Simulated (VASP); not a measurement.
# Sn2F (P-3m1) in VASP: a series of runs

Runs on Sn2F. Level: PBE. Tasks: single point, relaxation of cell and atoms.

Program: VASP 6.6.1. These are calculated values, not measurements. Logs are shortened: lines on timing, memory, paths and dates and some standing lists are left out, and cuts for length are marked.

### Step 1. The cell of the first run

Symmetry: P-3m1, No. 164, trigonal system. Conventional cell: a = 4.610 Å, b = 4.610 Å, c = 3.530 Å, α = 90.00°, β = 90.00°, γ = 120.00°. Within 3.8 Å of Sn (site symmetry 3m) lie 6 F at 2.79 to 3.79 Å and 8 Sn at 3.14 to 3.53 Å. F (site symmetry -3m) has 12 Sn at 2.79 to 3.79 Å and 2 F at 3.53 Å within 3.8 Å.

The cell was generated, and may not be a known phase.

### Step 2. Single point, PBE

INCAR

```
SYSTEM = Sn2F
PREC = Accurate
ENCUT = 520
EDIFF = 1E-6
ISMEAR = 0
SIGMA = 0.1
LREAL = .False.
LASPH = .True.
NELM = 100
ALGO = Normal
ISIF = 2
LWAVE = .False.
LCHARG = .True.
GGA = PE
LELF = .True.
LVHAR = .True.
NBANDS = 24
```

KPOINTS

```
regular mesh
0
Gamma
  6 6 4
  0 0 0
```

POSCAR

```
Sn2F
1.0
    4.6102146056      0.0000000030      0.0000000000
   -2.3051073054      3.9925629638      0.0000000000
    0.0000000000      0.0000000000      3.5303328606
Sn F
2 1
Direct
    0.3333333333      0.6666666667      0.2357148561
    0.6666666667      0.3333333333      0.7642851439
    0.0000000000      0.0000000000      0.0000000000
```

Potentials or basis: VASP PAW PBE potentials, release 64 (Sn_d, F).

Launch:

```
$ cat potpaw_PBE.64/Sn_d/POTCAR potpaw_PBE.64/F/POTCAR > POTCAR
$ mpirun -np 1 vasp_std > vasp.out
```

OUTCAR:

```text
SYSTEM = Sn2F
   PREC = Accurate
   ENCUT = 520
   EDIFF = 1E-6
   ISMEAR = 0
   LREAL = .False.
   LASPH = .True.
   NELM = 100
   ISIF = 2
   GGA = PE

 ion  position               nearest neighbor table
   1  0.333  0.667  0.236-   3 2.79   3 2.79   3 2.79   2 3.14   2 3.14   2 3.14   2 3.25   2 3.25
                             2 3.25
   2  0.667  0.333  0.764-   3 2.79   3 2.79   3 2.79   1 3.14   1 3.14   1 3.14   1 3.25   1 3.25
                             1 3.25
   3  0.000  0.000  0.000-   1 2.79   2 2.79   1 2.79   2 2.79   2 2.79   1 2.79

  LATTYP: Found a hexagonal cell.
 ALAT       =     4.6102146056
 C/A-ratio  =     0.7657632372

  Lattice vectors:

 A1 = (   4.6102146056,   0.0000000030,   0.0000000000)
 A2 = (  -2.3051073054,   3.9925629638,   0.0000000000)
 A3 = (   0.0000000000,   0.0000000000,   3.5303328606)

Analysis of symmetry for initial positions (statically):
=====================================================================
 Subroutine PRICEL returns:
 Original cell was already a primitive cell.

 Routine SETGRP: Setting up the symmetry group for a
 hexagonal supercell.

 Subroutine GETGRP returns: Found 12 space group operations
 (whereof 12 operations were pure point group operations)
 out of a pool of 24 trial point group operations.

The static configuration has the point symmetry D_3d.

Analysis of symmetry for dynamics (positions and initial velocities):
=====================================================================
 Subroutine PRICEL returns:
 Original cell was already a primitive cell.

 Routine SETGRP: Setting up the symmetry group for a
 hexagonal supercell.

 Subroutine GETGRP returns: Found 12 space group operations
 (whereof 12 operations were pure point group operations)
 out of a pool of 24 trial point group operations.

The dynamic configuration has the point symmetry D_3d.

 Subroutine INISYM returns: Found 12 space group operations
 (whereof 12 operations are pure point group operations),
 and found     1 'primitive' translations

----------------------------------------------------------------------------------------

                                     Primitive cell

  volume of cell :      64.9813

  direct lattice vectors                    reciprocal lattice vectors
     4.610214606  0.000000003  0.000000000     0.216909642  0.125232840  0.000000000
    -2.305107305  3.992562964  0.000000000    -0.000000000  0.250465680  0.000000000
     0.000000000  0.000000000  3.530332861     0.000000000  0.000000000  0.283259409

  length of vectors
     4.610214606  4.610214606  3.530332861     0.250465680  0.250465680  0.283259409

  position of ions in fractional coordinates (direct lattice)
     0.333333333  0.666666667  0.235714856
     0.666666667  0.333333333  0.764285144
     0.000000000  0.000000000  0.000000000

  ion indices of the primitive-cell ions
   primitive index   ion index
                 1           1
                 2           2
                 3           3

----------------------------------------------------------------------------------------

 KPOINTS: regular mesh

Automatic generation of k-mesh.
 Grid dimensions read from file:
 generate k-points for:    6    6    4

 Generating k-lattice:

  Cartesian coordinates                     Fractional coordinates (reciprocal lattice)
     0.036151607  0.020872140  0.000000000     0.166666667  0.000000000  0.000000000
    -0.000000000  0.041744280  0.000000000     0.000000000  0.166666667  0.000000000
     0.000000000  0.000000000  0.070814852     0.000000000  0.000000000  0.250000000

  Length of vectors
     0.041744280  0.041744280  0.070814852

  Shift w.r.t. Gamma in fractional coordinates (k-lattice)
     0.000000000  0.000000000  0.000000000

 Subroutine IBZKPT returns following result:
 ===========================================

 Found     24 irreducible k-points:

 Following reciprocal coordinates:
            Coordinates               Weight
  0.000000  0.000000  0.000000      1.000000
  0.166667  0.000000  0.000000      6.000000
  0.333333  0.000000  0.000000      6.000000
  0.500000  0.000000  0.000000      3.000000
  0.166667  0.166667  0.000000      6.000000
  0.333333  0.166667  0.000000     12.000000
[... 16 lines left out ...]
  0.333333  0.166667  0.500000     12.000000
  0.333333  0.333333  0.500000      2.000000
   k-points           NKPTS =     24   k-points in BZ     NKDIM =     24   number of bands    NBANDS=     24
   number of dos      NEDOS =    301   number of ions     NIONS =      3
   total plane-waves  NPLWV =  36288
   dimension x,y,z NGX =    36 NGY =   36 NGZ =   28
   dimension x,y,z NGXF=    72 NGYF=   72 NGZF=   56
   ions per type =               2   1
   NGX,Y,Z   is equivalent  to a cutoff of  12.98, 12.98, 13.19 a.u.
   NGXF,Y,Z  is equivalent  to a cutoff of  25.96, 25.96, 26.37 a.u.
 SYSTEM =  Sn2F
   PREC   = accura    normal or accurate (medium, high low for compatibility)
   ISTART =      0    job   : 0-new  1-cont  2-samecut
   ICHARG =      2    charge: 1-file 2-atom 10-const
   ISPIN  =      1    spin polarized calculation?
   LNONCOLLINEAR =      F non collinear calculations
   LSORBIT =      F    spin-orbit coupling
   LASPH  =      T    aspherical Exc in radial PAW
   ENCUT  =  520.0 eV  38.22 Ry    6.18 a.u.   8.57  8.57  6.56*2*pi/ulx,y,z
   NELM   =    100;   NELMIN=  2; NELMDL= -5     # of ELM steps
   EDIFF  = 0.1E-05   stopping-criterion for ELM
   LREAL  =      F    real-space projection
   EDIFFG = 0.1E-04   stopping-criterion for IOM
   NSW    =      0    number of steps for IOM
   IBRION =     -1    ionic relax: 0-MD 1-quasi-New 2-CG
   NFREE  =      0    steps in history (QN), initial steepest desc. (CG)
   ISIF   =      2    stress and relaxation
   ISYM   =      2    0-nonsym 1-usesym 2-fastsym
   POTIM  = 0.5000    time-step for ionic-motion
   TEBEG  =    0.0;   TEEND  =   0.0 temperature during run
   PSTRESS=    0.0 pullay stress
   NELECT =      35.0000    total number of electrons
   NUPDOWN=      -1.0000    fix difference up-down
   EMIN   =  10.00;   EMAX   =-10.00  energy-range for DOS
   EFERMI =   0.00;   METHOD = LEGACY
   ISMEAR =     0;   SIGMA  =   0.10  broadening in eV -4-tet -1-fermi 0-gaus
   EFERMI_NEDOS =   21; number of points for ismear=-14 and -15
   IALGO  =     38    algorithm
   IMIX   =      4    mixing-type and parameters
     AMIX     =   0.40;   BMIX     =  1.00
     AMIX_MAG =   1.60;   BMIX_MAG =  1.00
  volume/ion in A,a.u.               =      21.66       146.17
  Fermi-wavevector in a.u.,A,eV,Ry     =   1.331991  2.517098 24.139460  1.774200
  Thomas-Fermi vector in A             =   2.460960
   LORBIT       =      0    0 simple, 1 ext, 2 COOP (PROOUT), +10 PAW based schemes
   GGA     = PE    functional components
   LHFCALC =     F    Hartree Fock is set to
   AEXX    =    0.0000 exact exchange contribution
   IVDW    =     0    specifies the selected vdW correction
   LEPSILON=     F    determine dielectric tensor
   LRPA    =     F    only Hartree local field effects (RPA)
 non-spin polarized calculation
 Gauss-broadening in eV      SIGMA  =   0.10
  energy-cutoff  :      520.00
  volume of cell :       64.98
 maximum number of plane-waves:      1783
 NGX is ok and might be reduce to    36

 number of electron      35.0000001 magnetization

 Free energy of the ion-electron system (eV)
  ---------------------------------------------------
  ext. energy  EPLUGINS =         0.00000000
  ---------------------------------------------------
  free energy    TOTEN  =       -11.81180480 eV

  energy without entropy =      -11.79776115  energy(sigma->0) =      -11.80478298

 E-fermi :   6.4141     XC(G=0): -10.1413

 val. band max:        6.4005532986   @ k =   0.0000   0.0000   0.2500
 cond. band min:       6.4703278408   @ k =  -0.0000   0.3333   0.2500
 fundamental gap:      0.0697745422
 Fermi energy:         6.4141471844

 k-point     1 :       0.0000    0.0000    0.0000
  band No.  band energies     occupation
      1     -15.9177      2.00000
      2     -14.9889      2.00000
      3     -14.9778      2.00000
      4     -14.9778      2.00000
      5     -14.9181      2.00000
      6     -14.9181      2.00000
[... 16 lines left out ...]
     23      15.2005      0.00000
     24      15.8148      0.00000

 k-point     2 :       0.1667    0.0000    0.0000
  band No.  band energies     occupation
      1     -15.9230      2.00000
      2     -14.9842      2.00000
      3     -14.9836      2.00000
      4     -14.9712      2.00000
      5     -14.9382      2.00000
      6     -14.9234      2.00000
[... 16 lines left out ...]
     23      14.3284      0.00000
     24      16.3443      0.00000

 k-point     3 :       0.3333    0.0000    0.0000
  band No.  band energies     occupation
      1     -15.9355      2.00000
      2     -14.9941      2.00000
      3     -14.9696      2.00000
      4     -14.9546      2.00000
      5     -14.9537      2.00000
      6     -14.8976      2.00000
[... 16 lines left out ...]
     23      13.5497      0.00000
     24      15.4289      0.00000

 k-point     4 :       0.5000    0.0000    0.0000
  band No.  band energies     occupation
      1     -15.9421      2.00000
      2     -14.9987      2.00000
      3     -14.9604      2.00000
      4     -14.9546      2.00000
      5     -14.9360      2.00000
      6     -14.9074      2.00000
[... 16 lines left out ...]
     23      13.4590      0.00000
     24      16.1562      0.00000

 k-point     5 :       0.1667    0.1667    0.0000
  band No.  band energies     occupation
      1     -15.9325      2.00000
      2     -14.9938      2.00000
      3     -14.9792      2.00000
      4     -14.9555      2.00000
      5     -14.9345      2.00000
      6     -14.9189      2.00000
[... 16 lines left out ...]
     23      13.5462      0.00000
     24      15.5543      0.00000

 k-point     6 :       0.3333    0.1667    0.0000
  band No.  band energies     occupation
      1     -15.9427      2.00000
      2     -15.0034      2.00000
      3     -14.9669      2.00000
      4     -14.9319      2.00000
      5     -14.9304      2.00000
      6     -14.9059      2.00000
[... 16 lines left out ...]
     23      14.0977      0.00000
     24      14.8339      0.00000
[... 379 lines left out ...]
 k-point    21 :       0.5000    0.0000    0.5000
  band No.  band energies     occupation
      1     -15.9097      2.00000
      2     -15.0079      2.00000
      3     -14.9735      2.00000
      4     -14.9338      2.00000
      5     -14.9242      2.00000
      6     -14.8996      2.00000
[... 16 lines left out ...]
     23      17.5220      0.00000
     24      17.5548      0.00000

 k-point    22 :       0.1667    0.1667    0.5000
  band No.  band energies     occupation
      1     -15.9009      2.00000
      2     -15.0206      2.00000
      3     -15.0012      2.00000
      4     -14.9932      2.00000
      5     -14.9404      2.00000
      6     -14.8503      2.00000
[... 16 lines left out ...]
     23      14.7469      0.00000
     24      15.0883      0.00000

 k-point    23 :       0.3333    0.1667    0.5000
  band No.  band energies     occupation
      1     -15.9084      2.00000
      2     -15.0034      2.00000
      3     -14.9698      2.00000
      4     -14.9547      2.00000
      5     -14.9164      2.00000
      6     -14.8925      2.00000
[... 16 lines left out ...]
     23      16.0075      0.00000
     24      16.1430      0.00000

 k-point    24 :       0.3333    0.3333    0.5000
  band No.  band energies     occupation
      1     -15.9090      2.00000
      2     -14.9915      2.00000
      3     -14.9528      2.00000
      4     -14.9290      2.00000
      5     -14.9290      2.00000
      6     -14.9088      2.00000
[... 16 lines left out ...]
     23      16.3571      0.00000
     24      16.3575      0.00000

------------------------ aborting loop because EDIFF is reached ----------------------------------------

  FORCE on cell =-STRESS in cart. coord.  units (eV):
  Direction    XX          YY          ZZ          XY          YZ          ZX
  --------------------------------------------------------------------------------------
  -------------------------------------------------------------------------------------
  Total        0.0471564      0.0471564     -0.1414744     -0.0000000      0.0000000     -0.0000000
  in kB        1.1626857      1.1626857     -3.4881872     -0.0000000      0.0000000     -0.0000000
  external PRESSURE =      -0.3876053 kB  Pullay stress =       0.0000000 kB

 VOLUME and BASIS-vectors are now :
 -----------------------------------------------------------------------------
  energy-cutoff  :      520.00
  volume of cell :       64.98
      direct lattice vectors                 reciprocal lattice vectors
     4.610214606  0.000000003  0.000000000     0.216909642  0.125232840  0.000000000
    -2.305107305  3.992562964  0.000000000    -0.000000000  0.250465680  0.000000000
     0.000000000  0.000000000  3.530332861     0.000000000  0.000000000  0.283259409

 POSITION                                       TOTAL-FORCE (eV/Angst)
 -----------------------------------------------------------------------------------
     -0.00000      2.66171      0.83215         0.000000      0.000000      0.001070
      2.30511      1.33085      2.69818        -0.000000     -0.000000     -0.001070
      0.00000      0.00000      0.00000        -0.000000     -0.000000      0.000000
 -----------------------------------------------------------------------------------
    total drift:                               -0.000000      0.000000     -0.000000

  FREE ENERGIE OF THE ION-ELECTRON SYSTEM (eV)
  ---------------------------------------------------
  free  energy   TOTEN  =       -11.8118048022 eV

  energy  without entropy=      -11.7977611537  energy(sigma->0) =      -11.80478298
```

Wall time 18 s (1 thread of Intel Xeon 6975P-C (Granite Rapids), shared host); peak memory 0.19 GiB.

What came out:

* Free energy: -11.8118 eV
* Pressure: 0.0 GPa
* Band gap on the k mesh: zero (an odd number of electrons rules out a gap without spin polarisation)

Caveat: the k points lie up to 0.44 Å⁻¹ apart, too coarse for converged energies and pressures of a metal; spin-orbit coupling is left out, which moves the levels of the heavy elements.

### Step 3. Single point, PBE

This run uses another cell than the first one, of 27.58 Å³/atom.

INCAR

```
SYSTEM = Sn2F
PREC     = Accurate       ! precision mode
ENCUT    = 520            ! plane-wave cutoff, eV
EDIFF    = 1E-6           ! SCF threshold, eV
ISMEAR   = 0              ! smearing method
SIGMA    = 0.1            ! smearing width, eV
LREAL    = .FALSE.        ! projectors in reciprocal space
LASPH    = .TRUE.         ! aspherical terms in the spheres
NELM     = 60             ! most SCF steps
ALGO     = Normal         ! electronic algorithm
ISIF     = 2              ! what is computed and relaxed
LWAVE    = .FALSE.        ! write WAVECAR
LCHARG   = .FALSE.        ! write CHGCAR
GGA      = PE             ! functional
NBANDS   = 24             ! bands
```

KPOINTS

```
regular mesh
0
G
  6 6 4
  0 0 0
```

POSCAR

```
Sn2F
1.0
    4.3698502100      0.0000000000      0.0000000000
   -2.1849251100      3.7844012900      0.0000000000
    0.0000000000      0.0000000000      5.0028415600
Sn F
2 1
Direct
    0.3333333300      0.6666666700      0.3104174700
    0.6666666700      0.3333333300      0.6895825300
    0.0000000000      0.0000000000      0.0000000000
```

Potentials or basis: VASP PAW PBE potentials, release 64 (Sn_d, F).

Launch:

```
$ cat potpaw_PBE.64/Sn_d/POTCAR potpaw_PBE.64/F/POTCAR > POTCAR
$ mpirun -np 1 vasp_std > vasp.out
```

OUTCAR:

```text
SYSTEM = Sn2F
   PREC = Accurate
   ENCUT = 520
   EDIFF = 1E-6
   ISMEAR = 0
   LREAL = .FALSE.
   LASPH = .TRUE.
   NELM = 60
   ISIF = 2
   GGA = PE

 ion  position               nearest neighbor table
   1  0.333  0.667  0.310-   2 3.16   2 3.16   2 3.16
   2  0.667  0.333  0.690-   1 3.16   1 3.16   1 3.16
   3  0.000  0.000  0.000-

  LATTYP: Found a hexagonal cell.
 ALAT       =     4.3698502100
 C/A-ratio  =     1.1448542443

  Lattice vectors:

[... 836 lines left out ...]

  FORCE on cell =-STRESS in cart. coord.  units (eV):
  Direction    XX          YY          ZZ          XY          YZ          ZX
  --------------------------------------------------------------------------------------
  -------------------------------------------------------------------------------------
  Total       -2.8017895     -2.8017895     -2.4195735      0.0000000      0.0000000      0.0000000
  in kB      -54.2582274    -54.2582273    -46.8563994      0.0000001      0.0000000      0.0000000
  external PRESSURE =     -51.7909514 kB  Pullay stress =       0.0000000 kB

 VOLUME and BASIS-vectors are now :
 -----------------------------------------------------------------------------
  energy-cutoff  :      520.00
  volume of cell :       82.73
      direct lattice vectors                 reciprocal lattice vectors
     4.369850210  0.000000000  0.000000000     0.228840796  0.132121296  0.000000000
    -2.184925110  3.784401290  0.000000000     0.000000000  0.264242590  0.000000000
     0.000000000  0.000000000  5.002841560     0.000000000  0.000000000  0.199886402

 POSITION                                       TOTAL-FORCE (eV/Angst)
 -----------------------------------------------------------------------------------
     -0.00000      2.52293      1.55297        -0.000000      0.000000     -0.544335
      2.18493      1.26147      3.44987         0.000000     -0.000000      0.544335
      0.00000      0.00000      0.00000        -0.000000      0.000000      0.000000
 -----------------------------------------------------------------------------------
    total drift:                                0.000000     -0.000000      0.000000

  FREE ENERGIE OF THE ION-ELECTRON SYSTEM (eV)
  ---------------------------------------------------
  free  energy   TOTEN  =       -10.8839520463 eV

  energy  without entropy=      -10.8634750408  energy(sigma->0) =      -10.87371354
```

It took 23 s on 1 thread of Intel Xeon 6975P-C (Granite Rapids), shared host; peak memory 0.22 GiB.

Results:

```yaml
Free_energy: -10.8840 eV
Pressure: -5.2 GPa
Largest_force: 0.544 eV/Å
Band_gap_on_the_k_mesh: zero (an odd number of electrons rules out a gap without spin polarisation)
```

Forces in eV/Å, atoms in the order of the input:
```
Sn   0.000  0.000 -0.544
Sn   0.000  0.000  0.544
F    0.000  0.000  0.000
```

Caveat: the cell stands under tension; spin-orbit coupling is left out, which moves the levels of the heavy elements.

### Step 4. Single point, PBE

This run uses another cell than the first one, of 21.41 Å³/atom.

INCAR

```
SYSTEM = Sn2F
ALGO = Normal ; EDIFF = 1E-6
ENCUT = 520 ; GGA = PE
ISIF = 2 ; ISMEAR = 0
LASPH = .True. ; LCHARG = .True.
LELF = .True. ; LREAL = .False.
LVHAR = .True. ; LWAVE = .False.
NBANDS = 24 ; NELM = 60
PREC = Accurate ; SIGMA = 0.1
```

KPOINTS

```
k-points
0
Gamma
  6 6 6
  0 0 0
```

POSCAR

```
Sn2F
1.0
    4.7527405848      0.0000000000      0.0000000000
   -2.3763702924      4.1159940840      0.0000000000
    0.0000000000      0.0000000000      3.2836796979
Sn F
2 1
Direct
    0.3333333333      0.6666666667      0.2308672790
    0.6666666667      0.3333333333      0.7691327210
    0.0000000000      0.0000000000      0.0000000000
```

Launch:

```
$ cat potpaw_PBE.64/Sn_d/POTCAR potpaw_PBE.64/F/POTCAR > POTCAR
$ mpirun -np 1 vasp_std > vasp.out
```

Run time: 18 s. Hardware: 1 thread of Intel Xeon 6975P-C (Granite Rapids), shared host; peak memory 0.2 GiB.

The run converged. Its results:

```yaml
Free_energy: -11.8711 eV
Pressure: -0.2 GPa
Largest_force: 0.007 eV/Å
Band_gap_on_the_k_mesh: zero (an odd number of electrons rules out a gap without spin polarisation)
```

Forces in eV/Å, atoms in the order of the input:
```
Sn   0.000  0.000  0.007
Sn   0.000  0.000 -0.007
F    0.000  0.000  0.000
```

Stress tensor (GPa, compression positive):
```
-0.10  0.00  0.00
 0.00 -0.10  0.00
 0.00  0.00 -0.35
```

Levels at points of the mesh, in eV from the Fermi level:
```
           k point  band 13  band 14  band 15  band 16  band 17  band 18  band 19  band 20  band 21  band 22
(0.00, 0.00, 0.00)    -4.34    -4.34    -3.71    -2.96    -1.58    -1.58     3.36     4.15     4.15     7.44
(0.50, 0.00, 0.00)    -7.34    -5.05    -3.19    -3.13    -0.80     0.51     4.92     5.98     6.05     6.28
(0.00, 0.00, 0.50)    -6.66    -4.07    -4.07    -3.21     0.50     0.64     1.56     1.56     2.48     2.48
(0.50, 0.00, 0.50)    -5.49    -4.58    -4.29    -3.17    -2.81    -1.92     1.46     2.21     4.27     4.41
```

Caveat: spin-orbit coupling is left out, which moves the levels of the heavy elements.

[end of part 1 of 2]

The gap in the log of VASP goes by the Fermi energy; the results here count the filled bands.